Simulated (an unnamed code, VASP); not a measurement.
Ti in VASP and in the unnamed code

INCAR

```
PREC = Accurate ; ENCUT = 520
EDIFF = 1E-6 ; ISMEAR = 0
SIGMA = 0.15 ; LREAL = False
LASPH = True ; NELM = 80
ALGO = Fast ; ISIF = 2
LWAVE = False ; LCHARG = False
GGA = PE ; NBANDS = 19
```

Contents of KPOINTS:

```
Automatic mesh
0
Gamma
  18 18 10
```

File POSCAR:

```
Ti
1.0
    2.9499978604     -0.0442499679      0.0000000000
   -1.5133205265      2.5768980722      0.0000000000
    0.0000000000      0.0000000000      4.6860000000
Ti
2
Direct
    0.3333333333      0.6666666667      0.2500000000
    0.6666666667      0.3333333333      0.7500000000
```

Input for the unnamed code:

```yaml
crystal:
  lattice:
    - [2.9499978604, -0.0442499679, 0.0]
    - [-1.5133205265, 2.5768980722, 0.0]
    - [0.0, 0.0, 4.686]
  atoms:
    - { symbol: Ti, position: [0.3333333333, 0.6666666667, 0.25] }
    - { symbol: Ti, position: [0.6666666667, 0.3333333333, 0.75] }
basis:
  ecutwfc: 420
kpoints:
  mp_grid: { grid: [18, 18, 10] }
hamiltonian:
  xc: pbe
scf:
  occupations: { method: gaussian, width: 0.15 }
output:
  forces: true
  stress: true
  eigenvalues: true
```

Change from the starting cell: strain -0.0300 x Voigt [0, 0, 0, 0, 0, 1], atoms carried along.

Alike in both runs: task single point; functional PBE; k mesh 18 × 18 × 10; occupations gaussian, width 0.15 eV; no spin polarisation.

```csv
,VASP,unnamed code
version,VASP 6.6.1,unnamed code
potentials or method,"VASP PAW PBE potentials, release 64 (Ti_sv)","scalar-relativistic, plane waves, PAW"
plane-wave cutoff (eV),520,420
valence electrons in the cell,24,24
```

VASP gave:

| Item | Value |
| --- | --- |
| gap on the k mesh at the Fermi level (eV) | none |
| pressure (GPa) | -2.1 |
| traceless stress, the component that is largest in VASP (GPa) | 1.87 |
| rms of the force components (eV/Å) | 0.046 |

**Question.** What did the unnamed code give for the same quantities?

**Answer.** gap on the k mesh at the Fermi level (eV): none; pressure (GPa): -1.6; traceless stress, the component that is largest in VASP (GPa): 1.89; rms of the force components (eV/Å): 0.047.

Atom by atom the forces differ by 0.001 eV/Å (rms over components). A gap of «none» marks a metal or a gap that the smearing closes. With one functional, cell and mesh, what is left measures potentials, basis and numerics.

Cost of the runs:

- unnamed code: 19 s of wall time on 1 thread of an Intel Xeon Platinum 8488C (Sapphire Rapids), started by `dft run input.yaml --threads 1 --pin off --max-ram 2560MiB --backend cpu --events-out ev --progress --plain --runs-dir out`.

Each time is that of a single run on a host shared with other jobs, which can slow it. A time includes anything else that the run computed. The unnamed code was a development build.
